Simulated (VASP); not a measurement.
Here is a VASP 6.6.1 calculation.

File INCAR:

```
  ALGO = Normal
  DIPOL = 0.5 0.5 0.500
  EDIFF = 1E-6
  ENCUT = 410
  GGA = PE
  GGA_COMPAT = False
  IDIPOL = 3
  ISIF = 2
  ISMEAR = 0
  IVDW = 12
  LASPH = True
  LCHARG = False
  LDIPOL = True
  LREAL = False
  LWAVE = False
  NBANDS = 20
  NELM = 120
  NELMDL = -8
  PREC = Accurate
  SIGMA = 0.1
```

The input KPOINTS:

```
k-points
0
Gamma
  15 15 1
```

Contents of POSCAR:

```
GeSe2
1.0
    3.3980000000      0.0000000000      0.0000000000
   -1.6990000000      2.9427543221      0.0000000000
    0.0000000000      0.0000000000     32.0000000000
Ge Se
1 2
Direct
    0.0000000000      0.0000000000      0.5000000000
    0.3333333333      0.6666666667      0.5507343750
    0.6666666667      0.3333333333      0.4492656250
```

Potentials or basis: VASP PAW PBE potentials, release 64 (Ge_d, Se).

Launch:

```sh
$ cat potpaw_PBE.64/Ge_d/POTCAR potpaw_PBE.64/Se/POTCAR > POTCAR
$ mpirun -np 1 vasp_std > vasp.out
```

Task: What does it give for the dispersion energy per atom?

Result: -0.277 eV.

Task: What does it give for the largest force?

Result: 0.507 eV/Å.

Task: Predict the band gap on the k mesh.

Result: Zero (bands 13 and 14 overlap by 0.61 eV).

Forces on the atoms (eV/Å):
```
Ge   0.000  0.000  0.000
Se   0.000  0.000 -0.507
Se   0.000  0.000  0.507
```

The PBE+D3(BJ) single point behind this (3 atoms in its input) took 2.5 min (wall time) on one MPI rank of Intel Xeon 8481C. The host was shared, so the time is rough.
